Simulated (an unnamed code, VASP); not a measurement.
# NaCl: VASP beside the unnamed code

File INCAR:

```
SYSTEM = NaCl
ALGO = Normal
EDIFF = 1E-6
ENCUT = 500
GGA = PS
GGA_COMPAT = .False.
ISIF = 2
ISMEAR = 0
LASPH = .True.
LCHARG = .False.
LREAL = .False.
LWAVE = .False.
NBANDS = 14
NELM = 120
PREC = Accurate
SIGMA = 0.02
```

KPOINTS

```
k-points
0
Gamma
  8 8 8
  0 0 0
```

Contents of POSCAR:

```
NaCl
1.0
    0.0000000000      2.8727820575      2.8727820575
    2.7595120575      0.1132700000      2.7595120575
    2.8727820575      2.8727820575      0.0000000000
Na Cl
1 1
Direct
   -0.0101942309      0.0305826928     -0.0101942309
    0.5101942309      0.4694173072      0.5101942309
```

Input for the unnamed code:

```yaml
crystal:
  lattice:
    - [0.0, 2.8727820575, 2.8727820575]
    - [2.7595120575, 0.11327, 2.7595120575]
    - [2.8727820575, 2.8727820575, 0.0]
  atoms:
    - { symbol: Na, position: [-0.0101942309, 0.0305826928, -0.0101942309] }
    - { symbol: Cl, position: [0.5101942309, 0.4694173072, 0.5101942309] }
basis:
  ecutwfc: 420
kpoints:
  mp_grid: { grid: [8, 8, 8] }
hamiltonian:
  xc: pbesol
scf:
  occupations: { method: gaussian, width: 0.02 }
output:
  forces: true
  stress: true
  eigenvalues: true
```

Alike in both runs: task single point; functional PBEsol; k mesh 8 × 8 × 8; occupations gaussian, width 0.02 eV; no spin polarisation.

|  | VASP | unnamed code |
| --- | --- | --- |
| version | VASP 6.6.1 | unnamed code |
| potentials or method | VASP PAW PBE potentials, release 64 (Na_pv, Cl) | scalar-relativistic, plane waves, PAW |
| plane-wave cutoff (eV) | 500 | 420 |
| valence electrons in the cell | 14 | 16 |

|  | VASP | unnamed code | unnamed code less VASP |
| --- | --- | --- | --- |
| gap on the k mesh at the Fermi level (eV) | 4.79 | 4.79 | +0.004 |
| least direct gap on the mesh (eV) | 4.79 | 4.79 | +0.004 |
| pressure (GPa) | 0.0 | 0.0 | 0.00 |
| traceless stress, the component that is largest in VASP (GPa) | -0.31 | -0.32 | -0.005 |
| rms of the force components (eV/Å) | 0.136 | 0.133 | -0.0026 |

VASP's potentials were made for PBE, not for PBEsol. Atom by atom the forces differ by 0.003 eV/Å (rms over components). VASP's potentials hold 14 valence electrons a cell and the unnamed code's 16, so a difference there can come from the potentials and not from the codes.

Cost of the runs:

|  | VASP | unnamed code |
| --- | --- | --- |
| wall time | not given | 3.2 s |
| run on | 1 core | 1 thread |
| processor | Intel Xeon Platinum 8375C (Ice Lake) | not recorded |
| launch command | `mpirun -np 1 vasp_std > vasp.out` | `dft run input.yaml --threads 1 --pin off --max-ram 1331MiB --backend cpu --events-out ev --progress --plain --runs-dir out` |

Each run was timed once on a shared host, so it is rough. A run may also have computed things that aren't shown. The unnamed code was a development build. These times show the scale of the cost.
